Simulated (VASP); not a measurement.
# Si9O16 (a cell with a defect) in VASP: further runs

The runs below take Si9O16 (a cell with a defect) through single point, with PBE.

Everything below comes from runs of VASP 6.6.1. Logs are shortened: lines on timing, memory, paths and dates and some standing lists are left out, and cuts for length are marked.

### Step 1. The cell of the first run

The cell holds a defect, 25 atoms: a = 5.903 Å, b = 5.903 Å, c = 5.333 Å, α = 90.00°, β = 90.00°, γ = 90.00°.

### Step 2. Single point, PBE

Contents of INCAR:

```
SYSTEM = Si9O16
ALGO     = Normal         ! electronic algorithm
EDIFF    = 1E-7           ! SCF threshold, eV
ENCUT    = 520            ! plane-wave cutoff, eV
GGA      = PE             ! functional
ISIF     = 2              ! what is computed and relaxed
ISMEAR   = -1             ! smearing method
LASPH    = .TRUE.         ! aspherical terms in the spheres
LCHARG   = .FALSE.        ! write CHGCAR
LREAL    = Auto         
LWAVE    = .FALSE.        ! write WAVECAR
NBANDS   = 84             ! bands
NELM     = 80             ! most SCF steps
PREC     = Accurate       ! precision mode
SIGMA    = 0.05           ! smearing width, eV
```

Contents of KPOINTS:

```
k-points
0
G
  2 2 2
  0 0 0
```

Contents of POSCAR:

```
Si9O16
1.0
   -4.1738000000     -4.1738000000      0.0000000000
    4.1738000000     -4.1738000000      0.0000000000
    0.0000000000      0.0000000000      5.3326000000
Si O
9 16
Direct
    0.5106976856      0.5119195937     -0.0063383715
    0.0277564809      0.5090684748      0.2575291603
    0.4870980881      0.3757606977      0.5075572891
    0.0286789017      0.5021563084      0.7299441173
   -0.0020245340     -0.0041329244     -0.0011626599
    0.4793952753     -0.0035698884      0.2590481191
   -0.0274450141     -0.0246178542      0.4732213179
    0.4807130193      0.0148785280      0.7609608821
    0.6709353587      0.6968350184      0.5061133406
    0.2066701807      0.5655757343     -0.0076510520
    0.0201614835      0.1853826249      0.2387578292
    0.7984450621      0.4770353155      0.0103889285
    0.0393047103      0.8019191145      0.2350260661
    0.1999496861      0.4783051416      0.4864606383
    0.0081700129      0.1989314294      0.7740689345
    0.8533590493      0.4579160477      0.4762404831
    0.0143993483      0.7964924050      0.7450024378
    0.6767334324      0.0294336097      0.0025128455
    0.5310149025      0.7367267238      0.2510032629
    0.2968877282      0.0016172313     -0.0076510520
    0.4606234127      0.3149767598      0.2168548175
    0.6509535675      0.1042095932      0.5112140419
    0.5304878049      0.7319109684      0.7744252335
    0.2886937563     -0.0276127270      0.5263661253
    0.4149815516      0.3084599166      0.7987473278
```

Potentials or basis: VASP PAW PBE potentials, release 64 (Si, O).

Run with:

```console
cat potpaw_PBE.64/Si/POTCAR potpaw_PBE.64/O/POTCAR > POTCAR
mpirun -np 1 vasp_std > vasp.out
```

OUTCAR:

```text
SYSTEM = Si9O16
   EDIFF = 1E-7
   ENCUT = 520
   GGA = PE
   ISIF = 2
   ISMEAR = -1
   LASPH = .TRUE.
   LREAL = Auto
   NELM = 80
   PREC = Accurate

 ion  position               nearest neighbor table
   1  0.511  0.512  0.994-  25 1.69  21 1.69  12 1.71  23 1.75  10 1.82  19 1.91   3 2.72   3 2.86
                             9 2.97   9 3.09
   2  0.028  0.509  0.258-  16 1.58  14 1.60  13 1.73  10 1.80  12 1.90  11 1.91   4 2.52   9 2.72
                             4 2.81   7 3.00   3 3.12
   3  0.487  0.376  0.508-  21 1.60  25 1.66  14 1.80  22 1.87   9 2.18  16 2.22   8 2.52  19 2.55
                            23 2.55   6 2.60   1 2.72   1 2.86   4 3.05   2 3.12
   4  0.029  0.502  0.730-  14 1.65  16 1.72  17 1.74  10 1.79  15 1.81  12 2.03   2 2.52   9 2.68
                             2 2.81   3 3.05   7 3.13
   5  0.998  0.996  0.999-  15 1.70  11 1.70  13 1.72  20 1.77  17 1.80  18 1.91   7 2.54   7 2.81
                             8 3.12
   6  0.479  0.996  0.259-  19 1.56  20 1.78  22 1.80  18 1.81  24 1.82  21 1.90   9 2.48   3 2.60
                             8 2.66   8 2.68   7 3.13
   7  0.973  0.975  0.473-  13 1.68  11 1.78  17 1.81  24 1.89  22 2.05  15 2.09   9 2.43   5 2.54
                             5 2.81   2 3.00   4 3.13   6 3.13
   8  0.481  0.015  0.761-  20 1.64  23 1.70  24 1.71  18 1.73  22 1.75  25 1.79   3 2.52   9 2.58
                             6 2.66   6 2.68   5 3.12
   9  0.671  0.697  0.506-  19 1.61  23 1.67  16 1.78   3 2.18  22 2.41   7 2.43  17 2.47   6 2.48
                             8 2.58   4 2.68   2 2.72   1 2.97   1 3.09
  10  0.207  0.566  0.992-   4 1.79   2 1.80   1 1.82
  11  0.020  0.185  0.239-   5 1.70   7 1.78   2 1.91
  12  0.798  0.477  0.010-   1 1.71   2 1.90   4 2.03
  13  0.039  0.802  0.235-   7 1.68   5 1.72   2 1.73
  14  0.200  0.478  0.486-   2 1.60   4 1.65   3 1.80
  15  0.008  0.199  0.774-   5 1.70   4 1.81   7 2.09
  16  0.853  0.458  0.476-   2 1.58   4 1.72   9 1.78   3 2.22
  17  0.014  0.796  0.745-   4 1.74   5 1.80   7 1.81   9 2.47
  18  0.677  0.029  0.003-   8 1.73   6 1.81   5 1.91
  19  0.531  0.737  0.251-   6 1.56   9 1.61   1 1.91   3 2.55
  20  0.297  0.002  0.992-   8 1.64   5 1.77   6 1.78
  21  0.461  0.315  0.217-   3 1.60   1 1.69   6 1.90
  22  0.651  0.104  0.511-   8 1.75   6 1.80   3 1.87   7 2.05   9 2.41
  23  0.530  0.732  0.774-   9 1.67   8 1.70   1 1.75   3 2.55
  24  0.289  0.972  0.526-   8 1.71   6 1.82   7 1.89
  25  0.415  0.308  0.799-   3 1.66   1 1.69   8 1.79

  LATTYP: Found a simple tetragonal cell.
 ALAT       =     5.9026445666
 C/A-ratio  =     0.9034255646

  Lattice vectors:

 A1 = (  -4.1738000000,  -4.1738000000,   0.0000000000)
 A2 = (   4.1738000000,  -4.1738000000,   0.0000000000)
 A3 = (   0.0000000000,   0.0000000000,   5.3326000000)

Analysis of symmetry for initial positions (statically):
=====================================================================
 Subroutine PRICEL returns:
 Original cell was already a primitive cell.

 Routine SETGRP: Setting up the symmetry group for a
 simple tetragonal supercell.

 Subroutine GETGRP returns: Found  1 space group operations
 (whereof  1 operations were pure point group operations)
 out of a pool of 16 trial point group operations.

The static configuration has the point symmetry C_1 .

Analysis of symmetry for dynamics (positions and initial velocities):
=====================================================================
 Subroutine PRICEL returns:
 Original cell was already a primitive cell.

 Routine SETGRP: Setting up the symmetry group for a
 simple tetragonal supercell.

 Subroutine GETGRP returns: Found  1 space group operations
 (whereof  1 operations were pure point group operations)
 out of a pool of 16 trial point group operations.

The dynamic configuration has the point symmetry C_1 .

 Subroutine INISYM returns: Found  1 space group operations
 (whereof  1 operations are pure point group operations),
 and found     1 'primitive' translations

----------------------------------------------------------------------------------------

                                     Primitive cell

  volume of cell :     185.7943

  direct lattice vectors                    reciprocal lattice vectors
    -4.173800000 -4.173800000  0.000000000    -0.119794911 -0.119794911  0.000000000
     4.173800000 -4.173800000  0.000000000     0.119794911 -0.119794911  0.000000000
     0.000000000  0.000000000  5.332600000     0.000000000  0.000000000  0.187525785

  length of vectors
     5.902644567  5.902644567  5.332600000     0.169415588  0.169415588  0.187525785

  position of ions in fractional coordinates (direct lattice)
     0.510697686  0.511919594  0.993661628
     0.027756481  0.509068475  0.257529160
     0.487098088  0.375760698  0.507557289
     0.028678902  0.502156308  0.729944117
     0.997975466  0.995867076  0.998837340
     0.479395275  0.996430112  0.259048119
[... 17 lines left out ...]
     0.288693756  0.972387273  0.526366125
     0.414981552  0.308459917  0.798747328

  ion indices of the primitive-cell ions
   primitive index   ion index
                 1           1
                 2           2
                 3           3
                 4           4
                 5           5
                 6           6
[... 17 lines left out ...]
                24          24
                25          25

----------------------------------------------------------------------------------------

 KPOINTS: k-points

Automatic generation of k-mesh.
 Grid dimensions read from file:
 generate k-points for:    2    2    2

 Generating k-lattice:

  Cartesian coordinates                     Fractional coordinates (reciprocal lattice)
    -0.059897456 -0.059897456  0.000000000     0.500000000  0.000000000  0.000000000
     0.059897456 -0.059897456  0.000000000     0.000000000  0.500000000  0.000000000
     0.000000000  0.000000000  0.093762892     0.000000000  0.000000000  0.500000000

  Length of vectors
     0.084707794  0.084707794  0.093762892

  Shift w.r.t. Gamma in fractional coordinates (k-lattice)
     0.000000000  0.000000000  0.000000000

 Subroutine IBZKPT returns following result:
 ===========================================

 Found      8 irreducible k-points:

 Following reciprocal coordinates:
            Coordinates               Weight
  0.000000  0.000000  0.000000      1.000000
  0.500000  0.000000  0.000000      1.000000
  0.000000  0.500000  0.000000      1.000000
  0.500000  0.500000  0.000000      1.000000
  0.000000  0.000000  0.500000      1.000000
  0.500000  0.000000  0.500000      1.000000
  0.000000  0.500000  0.500000      1.000000
  0.500000  0.500000  0.500000      1.000000
   k-points           NKPTS =      8   k-points in BZ     NKDIM =      8   number of bands    NBANDS=     84
   number of dos      NEDOS =    301   number of ions     NIONS =     25
   total plane-waves  NPLWV =  92160
   dimension x,y,z NGX =    48 NGY =   48 NGZ =   40
   dimension x,y,z NGXF=    96 NGYF=   96 NGZF=   80
   ions per type =               9  16
   NGX,Y,Z   is equivalent  to a cutoff of  13.52, 13.52, 12.47 a.u.
   NGXF,Y,Z  is equivalent  to a cutoff of  27.04, 27.04, 24.94 a.u.
 SYSTEM =  Si9O16
   PREC   = accura    normal or accurate (medium, high low for compatibility)
   ISTART =      0    job   : 0-new  1-cont  2-samecut
   ICHARG =      2    charge: 1-file 2-atom 10-const
   ISPIN  =      1    spin polarized calculation?
   LNONCOLLINEAR =      F non collinear calculations
   LSORBIT =      F    spin-orbit coupling
   LASPH  =      T    aspherical Exc in radial PAW
   ENCUT  =  520.0 eV  38.22 Ry    6.18 a.u.  10.98 10.98  9.92*2*pi/ulx,y,z
   NELM   =     80;   NELMIN=  2; NELMDL= -5     # of ELM steps
   EDIFF  = 0.1E-06   stopping-criterion for ELM
   LREAL  =      T    real-space projection
   EDIFFG = 0.1E-05   stopping-criterion for IOM
   NSW    =      0    number of steps for IOM
   IBRION =     -1    ionic relax: 0-MD 1-quasi-New 2-CG
   NFREE  =      0    steps in history (QN), initial steepest desc. (CG)
   ISIF   =      2    stress and relaxation
   ISYM   =      2    0-nonsym 1-usesym 2-fastsym
   POTIM  = 0.5000    time-step for ionic-motion
   TEBEG  =    0.0;   TEEND  =   0.0 temperature during run
   PSTRESS=    0.0 pullay stress
   NELECT =     132.0000    total number of electrons
   NUPDOWN=      -1.0000    fix difference up-down
   EMIN   =  10.00;   EMAX   =-10.00  energy-range for DOS
   EFERMI =   0.00;   METHOD = LEGACY
   ISMEAR =    -1;   SIGMA  =   0.05  broadening in eV -4-tet -1-fermi 0-gaus
   EFERMI_NEDOS =   21; number of points for ismear=-14 and -15
   IALGO  =     38    algorithm
   IMIX   =      4    mixing-type and parameters
     AMIX     =   0.40;   BMIX     =  1.00
     AMIX_MAG =   1.60;   BMIX_MAG =  1.00
  volume/ion in A,a.u.               =       7.43        50.15
  Fermi-wavevector in a.u.,A,eV,Ry     =   1.460793  2.760499 29.033697  2.133917
  Thomas-Fermi vector in A             =   2.577201
   LORBIT       =      0    0 simple, 1 ext, 2 COOP (PROOUT), +10 PAW based schemes
   GGA     = PE    functional components
   LHFCALC =     F    Hartree Fock is set to
   AEXX    =    0.0000 exact exchange contribution
   IVDW    =     0    specifies the selected vdW correction
   LEPSILON=     F    determine dielectric tensor
   LRPA    =     F    only Hartree local field effects (RPA)
 non-spin polarized calculation
  energy-cutoff  :      520.00
  volume of cell :      185.79
 maximum number of plane-waves:      5016
 NGX is ok and might be reduce to    48

 number of electron     131.9999961 magnetization

 Free energy of the ion-electron system (eV)
  ---------------------------------------------------
  ext. energy  EPLUGINS =         0.00000000
  ---------------------------------------------------
  free energy    TOTEN  =      -170.61836683 eV

  energy without entropy =     -170.61836683  energy(sigma->0) =     -170.61836683

 E-fermi :  13.4174     XC(G=0): -12.6039

 val. band max:       12.4538762004   @ k =   0.5000   0.0000   0.5000
 cond. band min:      14.3579519814   @ k =   0.5000   0.5000   0.0000
 fundamental gap:      1.9040757810
 Fermi energy:        13.4173596394

 k-point     1 :       0.0000    0.0000    0.0000
  band No.  band energies     occupation
      1     -14.0975      2.00000
      2     -12.9116      2.00000
      3     -11.9244      2.00000
      4     -11.7671      2.00000
      5     -11.4574      2.00000
      6     -11.1358      2.00000
[... 70 lines left out ...]
     77      18.1520      0.00000
     78      18.4226      0.00000

 k-point     2 :       0.5000    0.0000    0.0000
  band No.  band energies     occupation
      1     -13.6799      2.00000
      2     -13.4853      2.00000
      3     -11.9254      2.00000
      4     -11.7561      2.00000
      5     -11.3651      2.00000
      6     -11.1164      2.00000
[... 478 lines left out ...]
 k-point     8 :       0.5000    0.5000    0.5000
  band No.  band energies     occupation
      1     -13.2237      2.00000
      2     -12.8882      2.00000
      3     -12.2897      2.00000
      4     -11.9960      2.00000
      5     -11.9706      2.00000
      6     -11.7657      2.00000
[... 70 lines left out ...]
     77      18.5596      0.00000
     78      18.9127      0.00000
 [bands above 78 left out]

------------------------ aborting loop because EDIFF is reached ----------------------------------------

  FORCE on cell =-STRESS in cart. coord.  units (eV):
  Direction    XX          YY          ZZ          XY          YZ          ZX
  --------------------------------------------------------------------------------------
  -------------------------------------------------------------------------------------
  Total       79.5742036     41.1355780     71.9333771      3.4512274      1.0636055      6.3216202
  in kB      686.1998360    354.7283615    620.3099665     29.7612988      9.1718909     54.5138315
  external PRESSURE =     553.7460547 kB  Pullay stress =       0.0000000 kB

 VOLUME and BASIS-vectors are now :
 -----------------------------------------------------------------------------
  energy-cutoff  :      520.00
  volume of cell :      185.79
      direct lattice vectors                 reciprocal lattice vectors
    -4.173800000 -4.173800000  0.000000000    -0.119794911 -0.119794911  0.000000000
     4.173800000 -4.173800000  0.000000000     0.119794911 -0.119794911  0.000000000
     0.000000000  0.000000000  5.332600000     0.000000000  0.000000000  0.187525785

 POSITION                                       TOTAL-FORCE (eV/Angst)
 -----------------------------------------------------------------------------------
      0.00510     -4.26820      5.29880         1.091423     -0.067589      0.848059
      2.00890     -2.24060      1.37330        -1.585042      0.784685     -7.991845
     -0.46470     -3.60140      2.70660         2.428275     -1.326819      0.755952
      1.97620     -2.21560      3.89250        -1.350049      1.682964      5.062659
     -0.00880     -8.32190      5.32640         0.862873     -1.196807     -2.042608
      2.15800     -6.15980      1.38140         5.131508     -2.412450     -3.904482
[... 17 lines left out ...]
      2.85360     -5.26350      2.80690         0.613877     -2.041664     -2.978464
     -0.44460     -3.01950      4.25940        -2.390291     -0.797277     -1.723575
 -----------------------------------------------------------------------------------
    total drift:                                0.013612      0.000935      0.006750

  FREE ENERGIE OF THE ION-ELECTRON SYSTEM (eV)
  ---------------------------------------------------
  free  energy   TOTEN  =      -170.6183668328 eV

  energy  without entropy=     -170.6183668289  energy(sigma->0) =     -170.61836683
```

It took 1.8 min on 1 thread of Intel Xeon 6975P-C (Granite Rapids), shared host; peak memory 0.31 GiB.

What came out:

| Item | Value |
| --- | --- |
| Free energy | -170.6184 eV |
| Pressure | 55.4 GPa |
| Largest force | 8.185 eV/Å |
| Band gap on the k mesh | 1.90 eV |

Forces on the atoms (eV/Å):
```
Si   1.091 -0.068  0.848
Si  -1.585  0.785 -7.992
Si   2.428 -1.327  0.756
Si  -1.350  1.683  5.063
Si   0.863 -1.197 -2.043
Si   5.132 -2.412 -3.904
Si   0.485 -0.749  3.245
Si   0.877 -0.100  3.272
Si  -3.167  1.833  1.331
O   -1.829  2.291  0.675
O    0.267  0.830  1.274
O    0.278 -2.019 -0.905
O    0.416  1.582 -0.048
O   -2.780 -3.999  1.556
O    0.412  0.647 -2.520
O    2.199 -0.180  1.958
O    1.100  0.834  0.975
O   -2.121 -2.283  0.672
O   -1.212  3.425 -3.530
O   -0.835  1.858  2.873
O   -1.315  1.435 -0.323
O    1.877  0.067  0.050
O    0.545 -0.099  1.421
O    0.614 -2.042 -2.978
O   -2.390 -0.797 -1.724
```

Stress tensor (GPa, compression positive):
```
68.62  2.98  5.45
 2.98 35.47  0.92
 5.45  0.92 62.03
```

Caveat: the k points lie up to 0.59 Å⁻¹ apart.

### Step 3. Single point, PBE

Contents of INCAR:

```
PREC = Accurate
ENCUT = 520
EDIFF = 1E-6
ISMEAR = -1
SIGMA = 0.05
LREAL = Auto
LASPH = True
NELM = 100
ALGO = Normal
ISIF = 2
LWAVE = False
LCHARG = True
GGA = PE
LELF = True
LVHAR = True
NBANDS = 84
```

Contents of KPOINTS:

```
regular mesh
0
Gamma
  2 2 2
```

Contents of POSCAR:

```
Si9O16
1.0
   -4.1738000000     -4.1738000000      0.0000000000
    4.1738000000     -4.1738000000      0.0000000000
    0.0000000000      0.0000000000      5.3326000000
Si O
9 16
Direct
    0.5275288706      0.5262830035      0.0024753404
    0.0250850544      0.4888830322      0.2446086337
    0.4906679764      0.4059490153      0.5125829802
    0.0193588576      0.4736690785      0.7462026029
    0.0015094159     -0.0057980737      0.0104826914
    0.4981791174      0.0326321338      0.2328882721
   -0.0491758110     -0.0440246298      0.5230469190
    0.5006229335      0.0169390004      0.7582417582
    0.6480425512      0.7033398821      0.4954056183
    0.1937083713      0.4761847717     -0.0002625361
   -0.0082179309      0.1674972447      0.2741626974
    0.7842972831      0.4620010542      0.0110077636
   -0.0181129906      0.7798648713      0.2214304467
    0.1964516747      0.5211198428      0.4909049994
   -0.0111409267      0.1849873017      0.7624235832
    0.8381211366      0.4716924625      0.4716648539
    0.0343092625      0.7697062629      0.7610546450
    0.7047414826      0.0133092146     -0.0384990436
    0.4991254971      0.7443456802      0.2352698496
    0.3017274426      0.0517873401     -0.0018190001
    0.4805093680      0.3208946284      0.2183925290
    0.6757031961      0.1060783938      0.4923677006
    0.4837318511      0.7259811203      0.7745565015
    0.3111073842      0.0212995352      0.5009751341
    0.5141956970      0.3102328813      0.7895960695
```

Potentials or basis: VASP PAW PBE potentials, release 64 (Si, O).

Run with:

```console
cat potpaw_PBE.64/Si/POTCAR potpaw_PBE.64/O/POTCAR > POTCAR
mpirun -np 1 vasp_std > vasp.out
```

Run time: 1.7 min. Hardware: 1 thread of Intel Xeon 6975P-C (Granite Rapids), shared host; peak memory 0.31 GiB.

It converged, with:

| Item | Value |
| --- | --- |
| Free energy | -171.1977 eV |
| Pressure | 53.7 GPa |
| Largest force | 7.154 eV/Å |
| Band gap on the k mesh | 1.95 eV |

Forces on the atoms (eV/Å):
```
Si   3.424  2.758  0.073
Si  -0.162  2.150 -1.149
Si   0.463  3.626 -1.988
Si   0.786  0.522 -0.093
Si  -0.327 -1.007  0.096
Si   1.713  0.313 -0.235
Si   0.631 -1.396 -1.781
Si   2.548  1.506 -1.132
Si  -1.865 -1.191  1.410
O    0.022 -0.927 -0.668
O   -0.916 -0.768 -2.029
O   -3.557 -6.179 -0.590
O   -0.355 -1.477  0.611
O   -4.260 -0.341  1.164
O   -1.623 -0.107 -1.472
O   -0.743 -0.779  2.426
O    2.341 -1.593  1.169
O   -1.137  0.075  4.295
O    0.441 -0.290 -2.879
O   -1.489  2.751 -0.088
O   -0.087  0.087  0.868
O    1.079  1.346 -0.282
O    1.143 -0.556  2.275
O    0.060  0.289  0.314
O    1.871  1.188 -0.314
```

Stress tensor (GPa, compression positive):
```
59.37  3.11 -0.13
 3.11 45.67 -0.06
-0.13 -0.06 56.16
```

Levels at points of the mesh, in eV from the valence-band top:
| k point | band 62 | band 63 | band 64 | band 65 | band 66 | band 67 | band 68 | band 69 | band 70 | band 71 |
| --- | --- | --- | --- | --- | --- | --- | --- | --- | --- | --- |
| (0.00, 0.00, 0.00) | -4.16 | -3.70 | -3.14 | -1.59 | -1.05 | 2.29 | 2.39 | 2.84 | 3.48 | 3.84 |
| (0.50, 0.00, 0.00) | -4.37 | -4.13 | -3.81 | -1.39 | -0.27 | 2.08 | 3.08 | 3.36 | 3.47 | 4.08 |
| (0.00, 0.50, 0.00) | -4.24 | -4.10 | -3.40 | -1.30 | -0.86 | 1.95 | 3.10 | 3.45 | 3.73 | 3.75 |
| (0.50, 0.50, 0.00) | -4.24 | -4.00 | -3.77 | -1.23 | -0.18 | 2.21 | 3.41 | 3.73 | 3.90 | 4.06 |
| (0.00, 0.00, 0.50) | -4.27 | -3.81 | -3.38 | -1.33 | -0.58 | 2.89 | 3.01 | 3.80 | 4.02 | 4.18 |
| (0.50, 0.00, 0.50) | -4.20 | -4.03 | -3.69 | -1.11 | 0.00 | 2.91 | 3.26 | 3.88 | 4.28 | 4.43 |
| (0.00, 0.50, 0.50) | -4.18 | -3.81 | -3.35 | -1.06 | -0.71 | 3.03 | 3.19 | 3.69 | 4.24 | 4.47 |
| (0.50, 0.50, 0.50) | -4.36 | -4.21 | -3.92 | -0.86 | -0.04 | 2.96 | 3.30 | 4.00 | 4.50 | 4.78 |

Caveat: the k points lie up to 0.59 Å⁻¹ apart.
